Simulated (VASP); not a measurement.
# CsGa2 (I4/mmm) in VASP: a series of runs

The runs below take CsGa2 through single point, with PBE.

Program: VASP 6.6.1. These are calculated values, not measurements. Logs are shortened: lines on timing, memory, paths and dates and some standing lists are left out, and cuts for length are marked.

## 1. The cell of the first run

It takes space group I4/mmm (No. 139, tetragonal). The conventional cell has a = 3.709 Å, b = 3.709 Å, c = 13.212 Å, α = 90.00°, β = 90.00°, γ = 90.00°. Within 4.2 Å of Cs (site symmetry 4/mmm) lie 8 Ga at 3.17 Å and 4 Cs at 3.71 Å. Within 4.2 Å of Ga (site symmetry 4mm) lie 4 Cs at 3.17 Å and 9 Ga at 3.57 to 4.01 Å.

## 2. Single point, PBE

INCAR

```
SYSTEM = CsGa2
  PREC = Accurate
  ENCUT = 520
  EDIFF = 1E-6
  ISMEAR = 0
  SIGMA = 0.1
  LREAL = .False.
  LASPH = .True.
  NELM = 100
  ALGO = Fast
  ISIF = 2
  LWAVE = .False.
  LCHARG = .False.
  GGA = PE
  NBANDS = 24
```

KPOINTS

```
Automatic mesh
0
Gamma
  6 6 6
  0 0 0
```

POSCAR

```
CsGa2
1.0
   -1.8545578132      1.8545578132      6.6058573817
    1.8545578132     -1.8545578132      6.6058573817
    1.8545578132      1.8545578132     -6.6058573817
Cs Ga
1 2
Direct
    0.0000000000      0.0000000000      0.0000000000
    0.3650000000      0.3650000000      0.0000000000
    0.6350000000      0.6350000000      0.0000000000
```

Potentials or basis: VASP PAW PBE potentials, release 64 (Cs_sv, Ga_d).

On the command line:

```
cat potpaw_PBE.64/Cs_sv/POTCAR potpaw_PBE.64/Ga_d/POTCAR > POTCAR
mpirun -np 1 vasp_std > vasp.out
```

OUTCAR:

```text
SYSTEM = CsGa2
   PREC = Accurate
   ENCUT = 520
   EDIFF = 1E-6
   ISMEAR = 0
   LREAL = .False.
   LASPH = .True.
   NELM = 100
   ISIF = 2
   GGA = PE

 ion  position               nearest neighbor table
   1  0.000  0.000  0.000-
   2  0.365  0.365  0.000-
   3  0.635  0.635  0.000-

  LATTYP: Found a body centered tetragonal cell.
 ALAT       =     3.7091156264
 C/A-ratio  =     3.5619581847

  Lattice vectors:

 A1 = (  -1.8545578132,   1.8545578132,   6.6058573817)
 A2 = (   1.8545578132,  -1.8545578132,   6.6058573817)
 A3 = (   1.8545578132,   1.8545578132,  -6.6058573817)

Analysis of symmetry for initial positions (statically):
=====================================================================
 Subroutine PRICEL returns:
 Original cell was already a primitive cell.

 Routine SETGRP: Setting up the symmetry group for a
 body centered tetragonal supercell.

 Subroutine GETGRP returns: Found 16 space group operations
 (whereof 16 operations were pure point group operations)
 out of a pool of 16 trial point group operations.

The static configuration has the point symmetry D_4h.

Analysis of symmetry for dynamics (positions and initial velocities):
=====================================================================
 Subroutine PRICEL returns:
 Original cell was already a primitive cell.

 Routine SETGRP: Setting up the symmetry group for a
 body centered tetragonal supercell.

 Subroutine GETGRP returns: Found 16 space group operations
 (whereof 16 operations were pure point group operations)
 out of a pool of 16 trial point group operations.

The dynamic configuration has the point symmetry D_4h.

 Subroutine INISYM returns: Found 16 space group operations
 (whereof 16 operations are pure point group operations),
 and found     1 'primitive' translations

----------------------------------------------------------------------------------------

                                     Primitive cell

  volume of cell :      90.8803

  direct lattice vectors                    reciprocal lattice vectors
    -1.854557813  1.854557813  6.605857382     0.000000000  0.269606046  0.075690402
[... 83 lines left out ...]
   LNONCOLLINEAR =      F non collinear calculations
   LSORBIT =      F    spin-orbit coupling
   LASPH  =      T    aspherical Exc in radial PAW
   ENCUT  =  520.0 eV  38.22 Ry    6.18 a.u.  13.22 13.22 13.22*2*pi/ulx,y,z
   NELM   =    100;   NELMIN=  2; NELMDL= -5     # of ELM steps
   EDIFF  = 0.1E-05   stopping-criterion for ELM
   LREAL  =      F    real-space projection
   EDIFFG = 0.1E-04   stopping-criterion for IOM
   NSW    =      0    number of steps for IOM
   IBRION =     -1    ionic relax: 0-MD 1-quasi-New 2-CG
   NFREE  =      0    steps in history (QN), initial steepest desc. (CG)
   ISIF   =      2    stress and relaxation
   ISYM   =      2    0-nonsym 1-usesym 2-fastsym
   POTIM  = 0.5000    time-step for ionic-motion
   TEBEG  =    0.0;   TEEND  =   0.0 temperature during run
   PSTRESS=    0.0 pullay stress
   NELECT =      35.0000    total number of electrons
   NUPDOWN=      -1.0000    fix difference up-down
   EMIN   =  10.00;   EMAX   =-10.00  energy-range for DOS
   EFERMI =   0.00;   METHOD = LEGACY
   ISMEAR =     0;   SIGMA  =   0.10  broadening in eV -4-tet -1-fermi 0-gaus
   EFERMI_NEDOS =   21; number of points for ismear=-14 and -15
   IALGO  =     68    algorithm
   IMIX   =      4    mixing-type and parameters
     AMIX     =   0.40;   BMIX     =  1.00
     AMIX_MAG =   1.60;   BMIX_MAG =  1.00
  volume/ion in A,a.u.               =      30.29       204.43
  Fermi-wavevector in a.u.,A,eV,Ry     =   1.191080  2.250814 19.302193  1.418671
  Thomas-Fermi vector in A             =   2.327150
   LORBIT       =      0    0 simple, 1 ext, 2 COOP (PROOUT), +10 PAW based schemes
   GGA     = PE    functional components
   LHFCALC =     F    Hartree Fock is set to
   AEXX    =    0.0000 exact exchange contribution
   IVDW    =     0    specifies the selected vdW correction
   LEPSILON=     F    determine dielectric tensor
   LRPA    =     F    only Hartree local field effects (RPA)
 non-spin polarized calculation
 RMM-DIIS sequential band-by-band and
 Gauss-broadening in eV      SIGMA  =   0.10
  energy-cutoff  :      520.00
  volume of cell :       90.88
 maximum number of plane-waves:      2486
 NGX is ok and might be reduce to    54

 number of electron      34.9999995 magnetization

 Free energy of the ion-electron system (eV)
  ---------------------------------------------------
  ext. energy  EPLUGINS =         0.00000000
  ---------------------------------------------------
  free energy    TOTEN  =        -4.01469455 eV

  energy without entropy =       -4.00051203  energy(sigma->0) =       -4.00760329

 E-fermi :   3.2304     XC(G=0):  -9.2415

 val. band max:        3.1931695647   @ k =   0.3333   0.1667   0.0000
 cond. band min:       3.2881300784   @ k =  -0.3333   0.5000   0.3333
 fundamental gap:      0.0949605137
 Fermi energy:         3.2303884985

 k-point     1 :       0.0000    0.0000    0.0000
  band No.  band energies     occupation
      1     -19.4548      2.00000
      2     -11.8551      2.00000
      3     -11.8543      2.00000
      4     -11.8287      2.00000
      5     -11.8222      2.00000
      6     -11.8211      2.00000
[... 637 lines left out ...]
     23       7.0721      0.00000
     24       8.9796      0.00000

 [... further k-points ...]

------------------------ aborting loop because EDIFF is reached ----------------------------------------

  FORCE on cell =-STRESS in cart. coord.  units (eV):
  Direction    XX          YY          ZZ          XY          YZ          ZX
  --------------------------------------------------------------------------------------
  -------------------------------------------------------------------------------------
  Total        4.2956289      4.2956289      1.8182024      0.0000000      0.0000000     -0.0000000
  in kB       75.7299039     75.7299039     32.0540478      0.0000000      0.0000000     -0.0000000
  external PRESSURE =      61.1712852 kB  Pullay stress =       0.0000000 kB

 VOLUME and BASIS-vectors are now :
 -----------------------------------------------------------------------------
  energy-cutoff  :      520.00
  volume of cell :       90.88
      direct lattice vectors                 reciprocal lattice vectors
    -1.854557813  1.854557813  6.605857382     0.000000000  0.269606046  0.075690402
     1.854557813 -1.854557813  6.605857382     0.269606046  0.000000000  0.075690402
     1.854557813  1.854557813 -6.605857382     0.269606046  0.269606046  0.000000000

 POSITION                                       TOTAL-FORCE (eV/Angst)
 -----------------------------------------------------------------------------------
      0.00000      0.00000      0.00000        -0.000000     -0.000000     -0.000000
      0.00000      0.00000      4.82228        -0.000000     -0.000000     -1.813405
      0.00000      0.00000      8.38944         0.000000      0.000000      1.813405
 -----------------------------------------------------------------------------------
    total drift:                                0.000000     -0.000000      0.000000

  FREE ENERGIE OF THE ION-ELECTRON SYSTEM (eV)
  ---------------------------------------------------
  free  energy   TOTEN  =        -4.0146945547 eV

  energy  without entropy=       -4.0005120260  energy(sigma->0) =       -4.00760329
```

It took 4.8 min on 1 thread of Oxide Virtual Turin-like, shared host; peak memory 0.34 GiB.

What came out:

```
Free energy            : -4.0147 eV
Pressure               : 6.1 GPa
Largest force          : 1.813 eV/Å
Band gap on the k mesh : zero (an odd number of electrons rules out a gap without spin polarisation)
```

Forces on the atoms (eV/Å):
```
Cs   0.000  0.000  0.000
Ga   0.000  0.000 -1.813
Ga   0.000  0.000  1.813
```

Caveat: the cell stands under pressure; spin-orbit coupling is left out, which moves the levels of the heavy elements; forces of over 1 eV/Å act on the atoms, so gaps and moduli don't describe the material at rest.

## 3. Single point, PBE

This run uses another cell than the first one, of 31.68 Å³/atom.

INCAR

```
PREC = Accurate ; ENCUT = 520
EDIFF = 1E-6 ; ISMEAR = 0
SIGMA = 0.1 ; LREAL = False
LASPH = True ; NELM = 80
ALGO = Normal ; ISIF = 2
LWAVE = False ; LCHARG = False
GGA = PE ; NBANDS = 24
```

KPOINTS

```
regular mesh
0
Gamma
  6 6 6
```

POSCAR

```
CsGa2
1.0
   -1.8619195321      1.8619195321      6.8534218404
    1.8619195321     -1.8619195321      6.8534218404
    1.8619195321      1.8619195321     -6.8534218404
Cs Ga
1 2
Direct
    0.0000000000      0.0000000000      0.0000000000
    0.2812899873      0.2812899873      0.0000000000
    0.7187100127      0.7187100127      0.0000000000
```

Potentials or basis: VASP PAW PBE potentials, release 64 (Cs_sv, Ga_d).

On the command line:

```
cat potpaw_PBE.64/Cs_sv/POTCAR potpaw_PBE.64/Ga_d/POTCAR > POTCAR
mpirun -np 1 vasp_std > vasp.out
```

OUTCAR:

```text
PREC = Accurate
   ENCUT = 520
   EDIFF = 1E-6
   ISMEAR = 0
   LREAL = False
   LASPH = True
   NELM = 80
   ISIF = 2
   GGA = PE

 ion  position               nearest neighbor table
   1  0.000  0.000  0.000-
   2  0.281  0.281  0.000-   3 2.77   3 2.77   3 2.77   3 2.77
   3  0.719  0.719  0.000-   2 2.77   2 2.77   2 2.77   2 2.77

  LATTYP: Found a body centered tetragonal cell.
 ALAT       =     3.7238390642
 C/A-ratio  =     3.6808367506

  Lattice vectors:

 A1 = (  -1.8619195321,   1.8619195321,   6.8534218404)
 A2 = (   1.8619195321,  -1.8619195321,   6.8534218404)
 A3 = (   1.8619195321,   1.8619195321,  -6.8534218404)

Analysis of symmetry for initial positions (statically):
=====================================================================
 Subroutine PRICEL returns:
 Original cell was already a primitive cell.

 Routine SETGRP: Setting up the symmetry group for a
 body centered tetragonal supercell.

 Subroutine GETGRP returns: Found 16 space group operations
 (whereof 16 operations were pure point group operations)
 out of a pool of 16 trial point group operations.

The static configuration has the point symmetry D_4h.

Analysis of symmetry for dynamics (positions and initial velocities):
=====================================================================
 Subroutine PRICEL returns:
 Original cell was already a primitive cell.

 Routine SETGRP: Setting up the symmetry group for a
 body centered tetragonal supercell.

 Subroutine GETGRP returns: Found 16 space group operations
 (whereof 16 operations were pure point group operations)
 out of a pool of 16 trial point group operations.

The dynamic configuration has the point symmetry D_4h.

 Subroutine INISYM returns: Found 16 space group operations
 (whereof 16 operations are pure point group operations),
 and found     1 'primitive' translations

[... 112 lines left out ...]
   EFERMI_NEDOS =   21; number of points for ismear=-14 and -15
   IALGO  =     38    algorithm
   IMIX   =      4    mixing-type and parameters
     AMIX     =   0.40;   BMIX     =  1.00
     AMIX_MAG =   1.60;   BMIX_MAG =  1.00
  volume/ion in A,a.u.               =      31.68       213.78
  Fermi-wavevector in a.u.,A,eV,Ry     =   1.173459  2.217515 18.735290  1.377005
  Thomas-Fermi vector in A             =   2.309871
   LORBIT       =      0    0 simple, 1 ext, 2 COOP (PROOUT), +10 PAW based schemes
   GGA     = PE    functional components
   LHFCALC =     F    Hartree Fock is set to
   AEXX    =    0.0000 exact exchange contribution
   IVDW    =     0    specifies the selected vdW correction
   LEPSILON=     F    determine dielectric tensor
   LRPA    =     F    only Hartree local field effects (RPA)
 non-spin polarized calculation
 Gauss-broadening in eV      SIGMA  =   0.10
  energy-cutoff  :      520.00
  volume of cell :       95.04
 maximum number of plane-waves:      2586
 NGX is ok and might be reduce to    56

 number of electron      34.9999991 magnetization

 Free energy of the ion-electron system (eV)
  ---------------------------------------------------
  ext. energy  EPLUGINS =         0.00000000
  ---------------------------------------------------
  free energy    TOTEN  =        -6.46695471 eV

  energy without entropy =       -6.45977465  energy(sigma->0) =       -6.46336468

 E-fermi :   3.3344     XC(G=0):  -8.9859

 val. band max:        3.3199669282   @ k =  -0.3333   0.3333   0.0000
 cond. band min:       3.3982151411   @ k =  -0.1667  -0.1667   0.1667
 fundamental gap:      0.0782482129
 Fermi energy:         3.3344283280

 k-point     1 :       0.0000    0.0000    0.0000
  band No.  band energies     occupation
      1     -19.9905      2.00000
      2     -11.5146      2.00000
      3     -11.4614      2.00000
      4     -11.3534      2.00000
      5     -11.3068      2.00000
      6     -11.3006      2.00000
[... 637 lines left out ...]
     23       8.6696      0.00000
     24       9.3809      0.00000

 [... further k-points ...]

------------------------ aborting loop because EDIFF is reached ----------------------------------------

  FORCE on cell =-STRESS in cart. coord.  units (eV):
  Direction    XX          YY          ZZ          XY          YZ          ZX
  --------------------------------------------------------------------------------------
  -------------------------------------------------------------------------------------
  Total        0.1922980      0.1922980      0.0144611      0.0000000     -0.0000000     -0.0000000
  in kB        3.2418734      3.2418734      0.2437943      0.0000000     -0.0000000     -0.0000000
  external PRESSURE =       2.2425137 kB  Pullay stress =       0.0000000 kB

 VOLUME and BASIS-vectors are now :
 -----------------------------------------------------------------------------
  energy-cutoff  :      520.00
  volume of cell :       95.04
      direct lattice vectors                 reciprocal lattice vectors
    -1.861919532  1.861919532  6.853421840     0.000000000  0.268540069  0.072956256
     1.861919532 -1.861919532  6.853421840     0.268540069  0.000000000  0.072956256
     1.861919532  1.861919532 -6.853421840     0.268540069  0.268540069  0.000000000

 POSITION                                       TOTAL-FORCE (eV/Angst)
 -----------------------------------------------------------------------------------
      0.00000      0.00000      0.00000        -0.000000     -0.000000     -0.000000
      0.00000      0.00000      3.85560        -0.000000     -0.000000     -0.017000
      0.00000      0.00000      9.85125         0.000000      0.000000      0.017000
 -----------------------------------------------------------------------------------
    total drift:                               -0.000000      0.000000     -0.000000

  FREE ENERGIE OF THE ION-ELECTRON SYSTEM (eV)
  ---------------------------------------------------
  free  energy   TOTEN  =        -6.4669547107 eV

  energy  without entropy=       -6.4597746477  energy(sigma->0) =       -6.46336468
```

OSZICAR:

```text
N       E                     dE             d eps       ncg     rms          rms(c)
DAV:   1     0.247023567776E+03    0.24702E+03   -0.17248E+04  1440   0.201E+03
DAV:   2     0.221757406653E+02   -0.22485E+03   -0.21629E+03  1592   0.442E+02
DAV:   3    -0.573720856249E+01   -0.27913E+02   -0.27642E+02  1720   0.121E+02
DAV:   4    -0.673196882826E+01   -0.99476E+00   -0.99369E+00  1856   0.250E+01
DAV:   5    -0.674812327687E+01   -0.16154E-01   -0.16153E-01  1776   0.279E+00    0.151E+00
DAV:   6    -0.653902348529E+01    0.20910E+00   -0.24205E-01  1840   0.332E+00    0.814E-01
DAV:   7    -0.646424032674E+01    0.74783E-01   -0.33733E-01  1784   0.268E+00    0.277E-01
DAV:   8    -0.646680528867E+01   -0.25650E-02   -0.23040E-02  1496   0.981E-01    0.889E-02
DAV:   9    -0.646695301130E+01   -0.14772E-03   -0.12536E-03  1896   0.272E-01    0.200E-02
DAV:  10    -0.646695208344E+01    0.92786E-06   -0.51325E-05  1944   0.573E-02    0.102E-02
DAV:  11    -0.646695472743E+01   -0.26440E-05   -0.11394E-05  1792   0.204E-02    0.215E-03
DAV:  12    -0.646695471072E+01    0.16703E-07   -0.69419E-07  1200   0.740E-03
   1 F= -.64669547E+01 E0= -.64633647E+01  d E =-.718006E-02
```

Wall time 2.5 min (1 thread of Oxide Virtual Turin-like, shared host); peak memory 0.39 GiB.

Results:

| Property | Result |
| --- | --- |
| Free energy | -6.4670 eV |
| Pressure | 0.2 GPa |
| Largest force | 0.017 eV/Å |
| Band gap on the k mesh | zero (an odd number of electrons rules out a gap without spin polarisation) |

Forces in eV/Å, atoms in the order of the input:
```
Cs   0.000  0.000  0.000
Ga   0.000  0.000 -0.017
Ga   0.000  0.000  0.017
```

Caveat: spin-orbit coupling is left out, which moves the levels of the heavy elements.

The gap in the log of VASP goes by the Fermi energy; the results here count the filled bands.